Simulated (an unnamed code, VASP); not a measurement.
## Two plane-wave programs on Si2C

```
Si C
1.0
     4.39975    0.00000    0.00000
    -2.19987    3.81029    0.00000
     0.00000    0.00000    5.16118
Si C
6 3
Direct
  0.16223 0.24672 0.31595
  0.75328 0.91551 0.64928
  0.08449 0.83777 0.98261
  0.75328 0.83777 0.35072
  0.08449 0.24672 0.01739
  0.16223 0.91551 0.68405
  0.61105 0.38895 0.33333
  0.61105 0.22211 0.66667
  0.77789 0.38895 0.00000
```

Alike in both runs: task relaxation of cell and atoms; functional PBE; k mesh 6 × 6 × 4; occupations gaussian, width 0.1 eV; no spin polarisation.

|  | VASP | unnamed code |
| --- | --- | --- |
| version | VASP 6.6.1 | unnamed code |
| potentials or method | VASP PAW PBE potentials, release 64 (Si, C), cutoff 600 eV | scalar-relativistic, plane waves, PAW |
| valence electrons in the cell | 36 | 36 |

```tsv
	VASP	unnamed code	unnamed code less VASP
gap on the k mesh at the Fermi level, each at its own relaxed structure (eV)	none	none	-
relaxed volume (Å³/atom)	13.67	14.26	+0.595
relaxed cell length with the largest relative difference (Å)	4.660	6.214	+1.5534
```

A gap of «none» marks a metal or a gap that the smearing closes. One of these differences is far larger than is usual between the two programs; its cause wasn't traced.

Noted on VASP's run: the volume moved by over 15 %.

Time and hardware:

|  | VASP | unnamed code |
| --- | --- | --- |
| wall time | not given | 169 s |
| run on | 1 core | 1 thread |
| processor | Intel Xeon Platinum 8259CL (Skylake/Cascade Lake) | Arm Neoverse V1 |
| launch command | `mpirun -np 1 vasp_std > vasp.out` | `dft run input.yaml --threads 1 --pin off --max-ram 2560MiB --backend cpu --events-out ev --progress --plain --runs-dir out` |

Each run was timed once on a shared host, so it is rough. The unnamed code's time covers its whole relaxation, of 22 steps. The unnamed code was a development build.
